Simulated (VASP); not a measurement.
Crystal: Bi.

```xyz
1
Lattice="3.3800 0.0000 0.0000 0.0000 3.3800 0.0000 0.0000 0.0000 3.3800" Properties=species:S:1:pos:R:3 pbc="T T T"
Bi    0.0000    0.0000    0.0000
```

This isn't the form of Bi at room conditions, which is rhombohedral.

```yaml
Program: VASP 6.6.1
Task: relaxation of cell and atoms
Functional: r2SCAN
Potentials_or_basis: VASP PAW PBE potentials, release 64 (Bi_d)
Cutoff: 550 eV
k_mesh: 6 × 6 × 6
Occupations: fermi-dirac, width 0.1 eV
Spin: no spin polarisation
```

At the start: pressure -4.4 GPa; volume 38.61 Å³/atom.

Task: How do energy, volume and symmetry change on relaxing?

Result: Over 3 steps the energy falls by 60.6 meV/atom and the volume is 34.66 Å³/atom (-10.3 %); space group Pm-3m (No. 221, to 0.1 Å) before and after.

Step by step:
```csv
step,energy change (eV),largest force (eV/Å),pressure (GPa),volume (Å³)
1,0.0000,0.0000,-4.43,38.61
2,-0.0457,0.0000,2.95,32.96
3,-0.0606,0.0000,-0.01,34.66
```

Final structure:
```cif
data_structure
_symmetry_space_group_name_H-M 'P 1'
_symmetry_Int_Tables_number 1
_cell_length_a 3.2603
_cell_length_b 3.2603
_cell_length_c 3.2603
_cell_angle_alpha 90.000
_cell_angle_beta 90.000
_cell_angle_gamma 90.000
_cell_volume 34.66
loop_
_atom_site_label
_atom_site_type_symbol
_atom_site_fract_x
_atom_site_fract_y
_atom_site_fract_z
_atom_site_occupancy
Bi1 Bi 0.00000 0.00000 0.00000 1
```

Caveat: the PAW data sets were made with another functional, which shifts forces and pressure a little.

The r2SCAN cell relaxation behind this took 4.3 min of wall time on one MPI rank of Intel Xeon 8481C. The command was `mpirun -np 1 vasp_std > vasp.out`. The host was shared with other jobs, which can slow a run.
